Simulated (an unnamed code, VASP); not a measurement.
# One calculation of P3OsW, two programs

File INCAR:

```
SYSTEM = P3OsW
PREC = Accurate ; ENCUT = 600
EDIFF = 1E-6 ; ISMEAR = 0
SIGMA = 0.1 ; LREAL = .FALSE.
LASPH = .TRUE. ; NELM = 100
ALGO = Normal ; ISIF = 3
LWAVE = .FALSE. ; LCHARG = .FALSE.
GGA = PE ; IBRION = 2
NSW = 90 ; EDIFFG = -0.04
```

File KPOINTS:

```
regular mesh
0
G
  4 4 4
  0 0 0
```

Contents of POSCAR:

```
P3OsW
1.0
    4.0971405231      0.0000000000      0.0000000000
    0.0000000000      4.0971405231      0.0000000000
    0.0000000000      0.0000000000      4.1484831362
P Os W
3 1 1
Direct
    0.5000000000      0.5000000000      0.9750000000
    0.0000000000      0.5000000000      0.4850000000
    0.5000000000      0.0000000000      0.4850000000
    0.5000000000      0.5000000000      0.5150000000
    0.0000000000      0.0000000000      0.0000000000
```

Input for the unnamed code:

```yaml
crystal:
  lattice:
    - [4.0971405231, 0.0, 0.0]
    - [0.0, 4.0971405231, 0.0]
    - [0.0, 0.0, 4.1484831362]
  atoms:
    - { symbol: P, position: [0.5, 0.5, 0.975] }
    - { symbol: P, position: [0.0, 0.5, 0.485] }
    - { symbol: P, position: [0.5, 0.0, 0.485] }
    - { symbol: Os, position: [0.5, 0.5, 0.515] }
    - { symbol: W, position: [0.0, 0.0, 0.0] }
basis:
  ecutwfc: 420
kpoints:
  mp_grid: { grid: [4, 4, 4] }
hamiltonian:
  xc: pbe
scf:
  occupations: { method: gaussian, width: 0.1 }
  lower_state_search: "off"
output:
  forces: true
  stress: true
  eigenvalues: true
relax:
  adjacent_minimum: "off"
  f_tol: 0.04
  max_steps: 70
  cell: { stress_tol: 0.4 }
```

Alike in both runs: task relaxation of cell and atoms; functional PBE; k mesh 4 × 4 × 4; occupations gaussian, width 0.1 eV; no spin polarisation.

|  | VASP | unnamed code |
| --- | --- | --- |
| version | VASP 6.6.1 | unnamed code |
| potentials or method | VASP PAW PBE potentials, release 64 (P, Os, W_sv), cutoff 600 eV | scalar-relativistic, plane waves, PAW |
| valence electrons in the cell | 37 | 45 |

|  | VASP | unnamed code | unnamed code less VASP |
| --- | --- | --- | --- |
| gap on the k mesh at the Fermi level, each at its own relaxed structure (eV) | none | none | - |
| relaxed volume (Å³/atom) | 16.72 | 16.70 | -0.015 |
| relaxed length of the cell vector where the two differ most in proportion (Å) | 3.649 | 3.646 | -0.0033 |

A gap of «none» marks a metal or a gap that the smearing closes. VASP's potentials hold 37 valence electrons a cell and the unnamed code's 45, so a difference there can come from the potentials and not from the codes.

The k mesh is coarse, so the values compare programs but aren't converged. Spin-orbit coupling is off throughout. Noted on VASP's run: the volume moved by over 15 %.

Run times:

|  | unnamed code | VASP |
| --- | --- | --- |
| wall time | 81 s | not given |
| run on | 1 thread | 1 core |
| processor | Arm Neoverse V2 | Intel Xeon Platinum 8259CL (Skylake/Cascade Lake) |
| launch command | `dft run input.yaml --threads 1 --pin off --max-ram 2560MiB --backend cpu --events-out ev --progress --plain --runs-dir out` | `mpirun -np 1 vasp_std > vasp.out` |

Each run was timed once on a shared host, so it is rough. The unnamed code's time covers its whole relaxation, of 23 steps. The unnamed code was a development build.
